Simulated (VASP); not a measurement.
Set up this calculation in VASP 6.6.1, as the native input.

```
Task                   : single point
Functional             : revPBE
Potentials or basis    : VASP PAW PBE potentials, release 64 (K_sv, P, Na_pv, Pb_d)
Cutoff                 : 520 eV
k mesh                 : 3 × 3 × 3, shifted
Occupations            : fermi-dirac, width 0.1 eV
Spin                   : no spin polarisation
Dipole correction      : no
Further INCAR settings : ALGO = Fast; EDIFF = 1e-06; NBANDS = 61
```

The structure of K2NaP2Pb lies in POSCAR:

```
K2NaP2Pb
1.0
    0.0405449200      0.0128614600      6.6707289900
    6.7705648800      0.0103927700      0.0406761500
    3.3766528800      7.5809688700     -3.3005724500
K P Na Pb
4 4 2 2
Direct
    0.8451460000      0.3753090000      0.6488500000
    0.2004940000      0.5736780000      0.3755110000
    0.6702360000      0.0713520000      0.3369850000
    0.3078480000      0.9606230000      0.6314500000
    0.5885070000      0.6023710000      0.1878460000
    0.4086770000      0.4005100000      0.7952330000
    0.8964950000      0.8058030000      0.8027340000
    0.1080770000      0.2050810000      0.1920510000
    0.2434110000      0.0123750000      0.0074070000
    0.7368520000      0.0098690000      0.0129600000
    0.7612160000      0.5237500000      0.0022010000
    0.3137300000      0.5046730000      0.0264900000
```

These files were run (other wordings do the same):

INCAR

```
SYSTEM = K2NaP2Pb
PREC = Accurate
ENCUT = 520
EDIFF = 1E-6
ISMEAR = -1
SIGMA = 0.1
LREAL = .FALSE.
LASPH = .TRUE.
NELM = 100
ALGO = Fast
ISIF = 2
LWAVE = .FALSE.
LCHARG = .FALSE.
GGA = RE
NBANDS = 61
```

KPOINTS

```
Automatic mesh
0
Gamma
  3 3 3
  0 0.5 0.5
```

Potentials or basis: VASP PAW PBE potentials, release 64 (K_sv, P, Na_pv, Pb_d).

Launch:

```console
$ cat potpaw_PBE.64/K_sv/POTCAR potpaw_PBE.64/P/POTCAR potpaw_PBE.64/Na_pv/POTCAR potpaw_PBE.64/Pb_d/POTCAR > POTCAR
$ mpirun -np 1 vasp_std > vasp.out
```

Results of the run:

| Quantity | Value |
| --- | --- |
| Pressure | 7.0 GPa |
| Largest force | 8.637 eV/Å |
| Band gap on the k mesh | zero (bands 49 and 50 overlap by 0.28 eV) |

Caveat: the cell stands under pressure; the PAW data sets were made with another functional, which shifts forces and pressure a little; spin-orbit coupling is left out, which moves the levels of the heavy elements.

Wall time 21 min on 1 thread of Intel(R) Xeon(R) Platinum 8259CL CPU @ 2.50GHz (Skylake/Cascade Lake), on a shared host, peak memory 0.58 GiB.
